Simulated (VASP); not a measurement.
SiSnSeS2, 5 atoms in the cell. Symmetry: I-4m2, No. 119, tetragonal system. Conventional cell: a = 4.706 Å, b = 4.706 Å, c = 10.049 Å, α = 90.00°, β = 90.00°, γ = 90.00°. Within 3.5 Å of Si (site symmetry -4m2) lie 4 S at 2.55 Å and 4 Sn at 3.33 Å and 4 Se at 3.44 Å. Sn (site symmetry -4m2) has 4 S at 2.55 Å and 4 Si at 3.33 Å and 4 Se at 3.44 Å within 3.5 Å. Se (site symmetry -4m2) has 4 Si at 3.44 Å and 4 Sn at 3.44 Å and 10 S at 3.49 to 3.66 Å within 4.5 Å. Within 3.5 Å of S (site symmetry 2mm) lie 2 Si at 2.55 Å and 2 Sn at 2.55 Å and 1 S at 3.06 Å and 1 Se at 3.49 Å. The cell was generated, and may not be a known phase.

* Program: VASP 6.6.1
* Task: single point
* Functional: PBE
* Potentials or basis: VASP PAW PBE potentials, release 64 (Si, Sn_d, Se, S)
* Cutoff: 500 eV
* k mesh: 4 × 4 × 4
* Occupations: gaussian, width 0.15 eV
* Spin: no spin polarisation
* Dipole correction: no
* Further INCAR settings: ALGO = Normal; EDIFF = 1e-06; NBANDS = 26

Potentials or basis: VASP PAW PBE potentials, release 64 (Si, Sn_d, Se, S).

Launch:

```console
$ cat potpaw_PBE.64/Si/POTCAR potpaw_PBE.64/Sn_d/POTCAR potpaw_PBE.64/Se/POTCAR potpaw_PBE.64/S/POTCAR > POTCAR
$ mpirun -np 1 vasp_std > vasp.out
```

Hardware: 1 thread of Intel Xeon 8259CL, with other jobs on the host.

Problem. Estimate the wall time of this run.

Solution. Run time: 69 s on 1 thread of Intel Xeon 8259CL (shared host), peak memory 0.33 GiB. Counts: scf iterations 13, k points 13.
